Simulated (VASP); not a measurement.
HfMo, 2 atoms in the cell. Symmetry: Cmmm, No. 65, orthorhombic system. The conventional cell has a = 3.224 Å, b = 4.726 Å, c = 4.348 Å, α = 90.00°, β = 90.00°, γ = 90.00°. Hf (site symmetry mmm) has 8 Mo at 2.71 to 3.21 Å and 6 Hf at 2.86 to 3.22 Å within 3.6 Å. Mo (site symmetry mmm) has 8 Hf at 2.71 to 3.21 Å and 6 Mo at 2.86 to 3.22 Å within 3.6 Å. 

```yaml
Program: VASP 6.6.1
Task: single point
Functional: PBE
Potentials_or_basis: VASP PAW PBE potentials, release 64 (Hf_pv, Mo_sv)
Cutoff: 520 eV
k_mesh: 10 × 10 × 6
Occupations: fermi-dirac, width 0.05 eV
Spin: no spin polarisation
Dipole_correction: no
Further_INCAR_settings: ALGO = Fast; EDIFF = 1e-06; NBANDS = 19
```

Potentials or basis: VASP PAW PBE potentials, release 64 (Hf_pv, Mo_sv).

The run is started by

```bash
$ cat potpaw_PBE.64/Hf_pv/POTCAR potpaw_PBE.64/Mo_sv/POTCAR > POTCAR
$ mpirun -np 1 vasp_std > vasp.out
```

Hardware: 1 thread of AMD EPYC 7R13, with other jobs on the host.

Q: How long does it take, and how much memory?

A: Run time: 120 s on 1 thread of AMD EPYC 7R13, with other jobs on the host, peak memory 0.21 GiB. Counts: scf iterations 14, k points 124.
